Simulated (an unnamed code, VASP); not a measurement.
Sn2TeO3: VASP beside the unnamed code

```
Sn Te O
1.0
     4.66273    0.00000    0.00000
    -2.33137    4.03805    0.00000
     0.00000    0.00000    6.39783
Sn Te O
2 1 3
Direct
  0.33333 0.66667 0.92025
  0.66667 0.33333 0.92025
  0.00000 0.00000 0.29947
  0.33333 0.66667 0.24859
  0.66667 0.33333 0.24859
  0.00000 0.00000 0.58145
```

Alike in both runs: functional PBE; k mesh 3 × 3 × 2; occupations gaussian, width 0.15 eV; no spin polarisation.

The unnamed code relaxed the structure, and its values are those at the end. VASP's run is a single point on that final structure, the one shown.

|  | VASP | unnamed code |
| --- | --- | --- |
| version | VASP 6.6.1 | unnamed code |
| potentials or method | VASP PAW PBE potentials, release 64 (Sn_d, Te, O) | scalar-relativistic, plane waves, PAW |
| plane-wave cutoff (eV) | 600 | 420 |
| valence electrons in the cell | 52 | 62 |

```tsv
	VASP	unnamed code	unnamed code less VASP
gap on the k mesh at the Fermi level (eV)	0.70	0.71	+0.009
least direct gap on the mesh (eV)	0.70	0.71	+0.009
pressure (GPa)	-0.1	-0.2	-0.04
rms of the force components (eV/Å)	0.050	0.023	-0.0269
```

VASP's potentials hold 52 valence electrons a cell and the unnamed code's 62, so a difference there can come from the potentials and not from the codes.

The k mesh is coarse, so the values compare programs but aren't converged. Spin-orbit coupling is off throughout.

Cost of the runs:

- unnamed code: 30 s of wall time on 1 thread of an Arm Neoverse V1, started by `dft run input.yaml --threads 1 --pin off --max-ram 2560MiB --backend cpu --events-out ev --progress --plain --runs-dir out`.

Each run was timed once on a shared host, so it is rough. The unnamed code's time covers its whole relaxation, of 8 steps. The unnamed code was a development build. These times show the scale of the cost.
